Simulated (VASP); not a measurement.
# TiPt3 (Pm-3m) in VASP: notebook

The runs below take TiPt3 through single point, relaxation of cell and atoms, with PBEsol.

All numbers are computed with VASP 6.6.1; they aren't measurements. Logs are shortened: lines on timing, memory, paths and dates and some standing lists are left out, and cuts for length are marked.

### 1 The cell of the first run

The structure is cubic, space group Pm-3m (No. 221). Conventional cell: a = 3.899 Å, b = 3.899 Å, c = 3.899 Å, α = 90.00°, β = 90.00°, γ = 90.00°. Within 3.6 Å of Pt (site symmetry 4/mmm) lie 8 Pt at 2.76 Å and 4 Ti at 2.76 Å. Ti (site symmetry m-3m) has 12 Pt at 2.76 Å within 3.6 Å.

### 2 Single point, PBEsol

INCAR reads:

```
SYSTEM = TiPt3
ALGO = Fast
EDIFF = 1E-7
ENCUT = 520
GGA = PS
ISIF = 2
ISMEAR = 0
LASPH = .TRUE.
LCHARG = .FALSE.
LREAL = .FALSE.
LWAVE = .FALSE.
NBANDS = 29
NELM = 100
PREC = Accurate
SIGMA = 0.1
```

KPOINTS reads:

```
k-points
0
G
  12 12 12
  0 0 0
```

POSCAR reads:

```
TiPt3
1.0
    3.8993383521      0.0000000000      0.0000000000
    0.0000000000      3.8993383521      0.0000000000
    0.0000000000      0.0000000000      3.8993383521
Pt Ti
3 1
Direct
    0.0000000000      0.5000000000      0.5000000000
    0.5000000000      0.0000000000      0.5000000000
    0.5000000000      0.5000000000      0.0000000000
    0.0000000000      0.0000000000      0.0000000000
```

Potentials or basis: VASP PAW PBE potentials, release 64 (Pt, Ti_sv).

Launch:

```console
$ cat potpaw_PBE.64/Pt/POTCAR potpaw_PBE.64/Ti_sv/POTCAR > POTCAR
$ mpirun -np 1 vasp_std > vasp.out
```

OUTCAR:

```text
SYSTEM = TiPt3
   EDIFF = 1E-7
   ENCUT = 520
   GGA = PS
   ISIF = 2
   ISMEAR = 0
   LASPH = .TRUE.
   LREAL = .FALSE.
   NELM = 100
   PREC = Accurate

 ion  position               nearest neighbor table
   1  0.000  0.500  0.500-   2 2.76   3 2.76   4 2.76   3 2.76   4 2.76   2 2.76   4 2.76   4 2.76
                             2 2.76   3 2.76   3 2.76   2 2.76
   2  0.500  0.000  0.500-   1 2.76   3 2.76   4 2.76   3 2.76   4 2.76   1 2.76   3 2.76   3 2.76
                             1 2.76   4 2.76   4 2.76   1 2.76
   3  0.500  0.500  0.000-   1 2.76   2 2.76   4 2.76   1 2.76   2 2.76   2 2.76   4 2.76   2 2.76
                             1 2.76   4 2.76   1 2.76   4 2.76
   4  0.000  0.000  0.000-   1 2.76   2 2.76   3 2.76   1 2.76   2 2.76   1 2.76   3 2.76   1 2.76
                             2 2.76   3 2.76   2 2.76   3 2.76

  LATTYP: Found a simple cubic cell.
 ALAT       =     3.8993383521

  Lattice vectors:

 A1 = (   3.8993383521,   0.0000000000,   0.0000000000)
 A2 = (   0.0000000000,   3.8993383521,   0.0000000000)
 A3 = (   0.0000000000,   0.0000000000,   3.8993383521)

Analysis of symmetry for initial positions (statically):
=====================================================================
 Subroutine PRICEL returns:
 Original cell was already a primitive cell.

 Routine SETGRP: Setting up the symmetry group for a
 simple cubic supercell.

 Subroutine GETGRP returns: Found 48 space group operations
 (whereof 48 operations were pure point group operations)
 out of a pool of 48 trial point group operations.

The static configuration has the point symmetry O_h .

Analysis of symmetry for dynamics (positions and initial velocities):
=====================================================================
 Subroutine PRICEL returns:
 Original cell was already a primitive cell.

 Routine SETGRP: Setting up the symmetry group for a
 simple cubic supercell.

 Subroutine GETGRP returns: Found 48 space group operations
 (whereof 48 operations were pure point group operations)
 out of a pool of 48 trial point group operations.

The dynamic configuration has the point symmetry O_h .

 Subroutine INISYM returns: Found 48 space group operations
 (whereof 48 operations are pure point group operations),
 and found     1 'primitive' translations

----------------------------------------------------------------------------------------

                                     Primitive cell

  volume of cell :      59.2888

  direct lattice vectors                    reciprocal lattice vectors
     3.899338352  0.000000000  0.000000000     0.256453765  0.000000000  0.000000000
     0.000000000  3.899338352  0.000000000     0.000000000  0.256453765  0.000000000
     0.000000000  0.000000000  3.899338352     0.000000000  0.000000000  0.256453765

  length of vectors
     3.899338352  3.899338352  3.899338352     0.256453765  0.256453765  0.256453765

  position of ions in fractional coordinates (direct lattice)
     0.000000000  0.500000000  0.500000000
     0.500000000  0.000000000  0.500000000
     0.500000000  0.500000000  0.000000000
     0.000000000  0.000000000  0.000000000

  ion indices of the primitive-cell ions
   primitive index   ion index
                 1           1
                 2           2
                 3           3
                 4           4

----------------------------------------------------------------------------------------

 KPOINTS: k-points

Automatic generation of k-mesh.
 Grid dimensions read from file:
 generate k-points for:   12   12   12

 Generating k-lattice:

  Cartesian coordinates                     Fractional coordinates (reciprocal lattice)
     0.021371147  0.000000000  0.000000000     0.083333333  0.000000000  0.000000000
     0.000000000  0.021371147  0.000000000     0.000000000  0.083333333  0.000000000
     0.000000000  0.000000000  0.021371147     0.000000000  0.000000000  0.083333333

  Length of vectors
     0.021371147  0.021371147  0.021371147

  Shift w.r.t. Gamma in fractional coordinates (k-lattice)
     0.000000000  0.000000000  0.000000000

 Subroutine IBZKPT returns following result:
 ===========================================

 Found     84 irreducible k-points:

 Following reciprocal coordinates:
            Coordinates               Weight
  0.000000  0.000000  0.000000      1.000000
  0.083333  0.000000  0.000000      6.000000
  0.166667  0.000000  0.000000      6.000000
  0.250000  0.000000  0.000000      6.000000
  0.333333  0.000000  0.000000      6.000000
  0.416667  0.000000  0.000000      6.000000
[... 16 lines left out ...]
  0.333333  0.333333  0.000000     12.000000
  0.416667  0.333333  0.000000     24.000000
 [... further k-points ...]
   k-points           NKPTS =     84   k-points in BZ     NKDIM =     84   number of bands    NBANDS=     29
   number of dos      NEDOS =    301   number of ions     NIONS =      4
   total plane-waves  NPLWV =  27000
   dimension x,y,z NGX =    30 NGY =   30 NGZ =   30
   dimension x,y,z NGXF=    60 NGYF=   60 NGZF=   60
   ions per type =               3   1
   NGX,Y,Z   is equivalent  to a cutoff of  12.79, 12.79, 12.79 a.u.
   NGXF,Y,Z  is equivalent  to a cutoff of  25.58, 25.58, 25.58 a.u.
 SYSTEM =  TiPt3
   PREC   = accura    normal or accurate (medium, high low for compatibility)
   ISTART =      0    job   : 0-new  1-cont  2-samecut
   ICHARG =      2    charge: 1-file 2-atom 10-const
   ISPIN  =      1    spin polarized calculation?
   LNONCOLLINEAR =      F non collinear calculations
   LSORBIT =      F    spin-orbit coupling
   LASPH  =      T    aspherical Exc in radial PAW
   ENCUT  =  520.0 eV  38.22 Ry    6.18 a.u.   7.25  7.25  7.25*2*pi/ulx,y,z
   NELM   =    100;   NELMIN=  2; NELMDL= -5     # of ELM steps
   EDIFF  = 0.1E-06   stopping-criterion for ELM
   LREAL  =      F    real-space projection
   EDIFFG = 0.1E-05   stopping-criterion for IOM
   NSW    =      0    number of steps for IOM
   IBRION =     -1    ionic relax: 0-MD 1-quasi-New 2-CG
   NFREE  =      0    steps in history (QN), initial steepest desc. (CG)
   ISIF   =      2    stress and relaxation
   ISYM   =      2    0-nonsym 1-usesym 2-fastsym
   POTIM  = 0.5000    time-step for ionic-motion
   TEBEG  =    0.0;   TEEND  =   0.0 temperature during run
   PSTRESS=    0.0 pullay stress
   NELECT =      42.0000    total number of electrons
   NUPDOWN=      -1.0000    fix difference up-down
   EMIN   =  10.00;   EMAX   =-10.00  energy-range for DOS
   EFERMI =   0.00;   METHOD = LEGACY
   ISMEAR =     0;   SIGMA  =   0.10  broadening in eV -4-tet -1-fermi 0-gaus
   EFERMI_NEDOS =   21; number of points for ismear=-14 and -15
   IALGO  =     68    algorithm
   IMIX   =      4    mixing-type and parameters
     AMIX     =   0.40;   BMIX     =  1.00
     AMIX_MAG =   1.60;   BMIX_MAG =  1.00
  volume/ion in A,a.u.               =      14.82       100.03
  Fermi-wavevector in a.u.,A,eV,Ry     =   1.459375  2.757820 28.977367  2.129776
  Thomas-Fermi vector in A             =   2.575950
   LORBIT       =      0    0 simple, 1 ext, 2 COOP (PROOUT), +10 PAW based schemes
   GGA     = PS    functional components
   LHFCALC =     F    Hartree Fock is set to
   AEXX    =    0.0000 exact exchange contribution
   IVDW    =     0    specifies the selected vdW correction
   LEPSILON=     F    determine dielectric tensor
   LRPA    =     F    only Hartree local field effects (RPA)
 non-spin polarized calculation
 RMM-DIIS sequential band-by-band and
 Gauss-broadening in eV      SIGMA  =   0.10
  energy-cutoff  :      520.00
  volume of cell :       59.29
 maximum number of plane-waves:      1628
 NGX is ok and might be reduce to    30
   NGX = 15   NGY = 15   NGZ = 15

 number of electron      41.9999998 magnetization

 Free energy of the ion-electron system (eV)
  ---------------------------------------------------
  ext. energy  EPLUGINS =         0.00000000
  ---------------------------------------------------
  free energy    TOTEN  =       -32.76188931 eV

  energy without entropy =      -32.75702596  energy(sigma->0) =      -32.75945764

 E-fermi :  11.6515     XC(G=0): -13.4133

 val. band max:       11.6468372089   @ k =   0.4167   0.0833   0.0833
 cond. band min:      11.6745931128   @ k =   0.4167   0.0833   0.0000
 fundamental gap:      0.0277559039
 Fermi energy:        11.6514754400

 k-point     1 :       0.0000    0.0000    0.0000
  band No.  band energies     occupation
      1     -46.2875      2.00000
      2     -22.6067      2.00000
      3     -22.6067      2.00000
      4     -22.6067      2.00000
      5       1.4029      2.00000
      6       4.2389      2.00000
[... 21 lines left out ...]
     28      13.7087      0.00000
     29      20.0318      0.00000

 k-point     2 :       0.0833    0.0000    0.0000
  band No.  band energies     occupation
      1     -46.2874      2.00000
      2     -22.6087      2.00000
      3     -22.6070      2.00000
      4     -22.6070      2.00000
      5       1.4955      2.00000
      6       4.2980      2.00000
[... 21 lines left out ...]
     28      14.2806      0.00000
     29      19.8615      0.00000

 k-point     3 :       0.1667    0.0000    0.0000
  band No.  band energies     occupation
      1     -46.2871      2.00000
      2     -22.6140      2.00000
      3     -22.6078      2.00000
      4     -22.6078      2.00000
      5       1.7680      2.00000
      6       4.4661      2.00000
[... 21 lines left out ...]
     28      15.2947      0.00000
     29      19.4571      0.00000

 k-point     4 :       0.2500    0.0000    0.0000
  band No.  band energies     occupation
      1     -46.2866      2.00000
      2     -22.6213      2.00000
      3     -22.6090      2.00000
      4     -22.6090      2.00000
      5       2.2022      2.00000
      6       4.7056      2.00000
[... 597 lines left out ...]
     28      16.5316      0.00000
     29      20.8785      0.00000

 k-point    23 :       0.3333    0.3333    0.0000
  band No.  band energies     occupation
      1     -46.2853      2.00000
      2     -22.6272      2.00000
      3     -22.6227      2.00000
      4     -22.6133      2.00000
      5       3.8676      2.00000
      6       5.6474      2.00000
[... 21 lines left out ...]
     28      16.4199      0.00000
     29      20.1384      0.00000

 k-point    24 :       0.4167    0.3333    0.0000
  band No.  band energies     occupation
      1     -46.2852      2.00000
      2     -22.6289      2.00000
      3     -22.6238      2.00000
      4     -22.6141      2.00000
      5       4.3659      2.00000
      6       5.4872      2.00000
[... 21 lines left out ...]
     28      15.9013      0.00000
     29      21.2466      0.00000

 [... further k-points ...]

------------------------ aborting loop because EDIFF is reached ----------------------------------------

  FORCE on cell =-STRESS in cart. coord.  units (eV):
  Direction    XX          YY          ZZ          XY          YZ          ZX
  --------------------------------------------------------------------------------------
  -------------------------------------------------------------------------------------
  Total       -0.1040168     -0.1040168     -0.1040168     -0.0000000      0.0000000     -0.0000000
  in kB       -2.8108724     -2.8108724     -2.8108724     -0.0000000      0.0000000     -0.0000000
  external PRESSURE =      -2.8108724 kB  Pullay stress =       0.0000000 kB

 VOLUME and BASIS-vectors are now :
 -----------------------------------------------------------------------------
  energy-cutoff  :      520.00
  volume of cell :       59.29
      direct lattice vectors                 reciprocal lattice vectors
     3.899338352  0.000000000  0.000000000     0.256453765  0.000000000  0.000000000
     0.000000000  3.899338352  0.000000000     0.000000000  0.256453765  0.000000000
     0.000000000  0.000000000  3.899338352     0.000000000  0.000000000  0.256453765

 POSITION                                       TOTAL-FORCE (eV/Angst)
 -----------------------------------------------------------------------------------
      0.00000      1.94967      1.94967         0.000000      0.000000      0.000000
      1.94967      0.00000      1.94967         0.000000      0.000000      0.000000
      1.94967      1.94967      0.00000         0.000000      0.000000      0.000000
      0.00000      0.00000      0.00000         0.000000      0.000000      0.000000
 -----------------------------------------------------------------------------------
    total drift:                                0.000000      0.000000     -0.000000

  FREE ENERGIE OF THE ION-ELECTRON SYSTEM (eV)
  ---------------------------------------------------
  free  energy   TOTEN  =       -32.7618893120 eV

  energy  without entropy=      -32.7570259647  energy(sigma->0) =      -32.75945764
```

Run time: 8.8 min. Hardware: 1 thread of Intel Xeon 6975P-C, shared host; peak memory 0.26 GiB.

What came out:

```yaml
Free_energy: -32.7619 eV
Pressure: -0.3 GPa
Band_gap_on_the_k_mesh: zero (band 21 reaches 13.06 eV, above the bottom of band 22 at 11.22 eV)
```

Caveat: the PAW data sets were made with another functional, which shifts forces and pressure a little; spin-orbit coupling is left out, which moves the levels of the heavy elements.

### 3 Relaxation of cell and atoms, PBEsol

INCAR reads:

```
SYSTEM = TiPt3
  PREC = Accurate
  ENCUT = 600
  EDIFF = 1E-6
  ISMEAR = 0
  SIGMA = 0.1
  LREAL = .False.
  LASPH = .True.
  NELM = 100
  ALGO = Fast
  ISIF = 3
  LWAVE = .False.
  LCHARG = .False.
  GGA = PS
  IBRION = 2
  NSW = 80
  EDIFFG = -0.01
```

KPOINTS reads:

```
Automatic mesh
0
Gamma
  12 12 12
  0 0 0
```

POSCAR reads:

```
TiPt3
1.0
    3.9000063314      0.0000000000      0.0000000000
    0.0000000000      3.9000063314      0.0000000000
    0.0000000000      0.0000000000      3.9000063314
Pt Ti
3 1
Direct
    0.0000000000      0.5000000000      0.5000000000
    0.5000000000      0.0000000000      0.5000000000
    0.5000000000      0.5000000000      0.0000000000
    0.0000000000      0.0000000000      0.0000000000
```

Potentials or basis: VASP PAW PBE potentials, release 64 (Pt, Ti_sv).

Launch:

```console
$ cat potpaw_PBE.64/Pt/POTCAR potpaw_PBE.64/Ti_sv/POTCAR > POTCAR
$ mpirun -np 1 vasp_std > vasp.out
```

OUTCAR:

```text
SYSTEM = TiPt3
   PREC = Accurate
   ENCUT = 600
   EDIFF = 1E-6
   ISMEAR = 0
   LREAL = .False.
   LASPH = .True.
   NELM = 100
   ISIF = 3
   GGA = PS
   IBRION = 2
   NSW = 80
   EDIFFG = -0.01

 ion  position               nearest neighbor table
   1  0.000  0.500  0.500-   2 2.76   3 2.76   4 2.76   3 2.76   4 2.76   2 2.76   4 2.76   4 2.76
                             2 2.76   3 2.76   3 2.76   2 2.76
   2  0.500  0.000  0.500-   1 2.76   3 2.76   4 2.76   3 2.76   4 2.76   1 2.76   3 2.76   3 2.76
                             1 2.76   4 2.76   4 2.76   1 2.76
   3  0.500  0.500  0.000-   1 2.76   2 2.76   4 2.76   1 2.76   2 2.76   2 2.76   4 2.76   2 2.76
                             1 2.76   4 2.76   1 2.76   4 2.76
   4  0.000  0.000  0.000-   1 2.76   2 2.76   3 2.76   1 2.76   2 2.76   1 2.76   3 2.76   1 2.76
                             2 2.76   3 2.76   2 2.76   3 2.76

[... 269 lines left out ...]
  ---------------------------------------------------
  ext. energy  EPLUGINS =         0.00000000
  ---------------------------------------------------
  free energy    TOTEN  =       -32.76170250 eV

  energy without entropy =      -32.75684393  energy(sigma->0) =      -32.75927322

 E-fermi :  11.6662     XC(G=0): -13.4178

 val. band max:       11.6611114575   @ k =   0.4167   0.0833   0.0833
 cond. band min:      11.6889736312   @ k =   0.4167   0.0833   0.0000
 fundamental gap:      0.0278621737
 Fermi energy:        11.6662142261

 k-point     1 :       0.0000    0.0000    0.0000
  band No.  band energies     occupation
      1     -46.2714      2.00000
      2     -22.5915      2.00000
      3     -22.5915      2.00000
      4     -22.5915      2.00000
      5       1.4096      2.00000
      6       4.2447      2.00000
[... 661 lines left out ...]
     24      12.3583      0.00000
     25      12.4403      0.00000

 [... further k-points ...]
[... 5 lines left out ...]
  --------------------------------------------------------------------------------------
  -------------------------------------------------------------------------------------
  Total        0.0281287      0.0281287      0.0281287      0.0000000     -0.0000000      0.0000000
  in kB        0.7607478      0.7607478      0.7607478      0.0000000     -0.0000000      0.0000000
  external PRESSURE =       0.7607478 kB  Pullay stress =       0.0000000 kB
[... 19 lines left out ...]
  FREE ENERGIE OF THE ION-ELECTRON SYSTEM (eV)
  ---------------------------------------------------
  free  energy   TOTEN  =       -32.7617024977 eV

  energy  without entropy=      -32.7568439347  energy(sigma->0) =      -32.75927322

 reached required accuracy - stopping structural energy minimisation
```

Run time: 4.8 min. Hardware: 1 thread of Intel Xeon 6975P-C, shared host; peak memory 0.3 GiB.

Results:

* Free energy: -32.7617 eV
* Relaxed volume: 14.81 Å³/atom
* Relaxed cell: a = 3.898 Å, b = 3.898 Å, c = 3.898 Å, α = 90.00°, β = 90.00°, γ = 90.00°
* Space group after relaxing (to 0.05 Å): Pm-3m (No. 221)
* Energy gained by relaxing: 0.0 meV/atom
* Ionic steps: 3
* Pressure after relaxing: 0.1 GPa
* Band gap on the k mesh: zero (band 21 reaches 13.08 eV, above the bottom of band 22 at 11.24 eV)

Step by step:
```
step  energy change (eV)  largest force (eV/Å)  pressure (GPa)  volume (Å³)
   1              0.0000                0.0000           -0.30        59.32
   2              0.0003                0.0000            0.71        59.08
   3             -0.0001                0.0000            0.08        59.24
```

Final structure:
```xyz
4
Lattice="3.8983 0.0000 0.0000 0.0000 3.8983 0.0000 0.0000 0.0000 3.8983" Properties=species:S:1:pos:R:3 pbc="T T T"
Pt    0.0000    1.9491    1.9491
Pt    1.9491    0.0000    1.9491
Pt    1.9491    1.9491    0.0000
Ti    0.0000    0.0000    0.0000
```

Caveat: the PAW data sets were made with another functional, which shifts forces and pressure a little; spin-orbit coupling is left out, which moves the levels of the heavy elements.
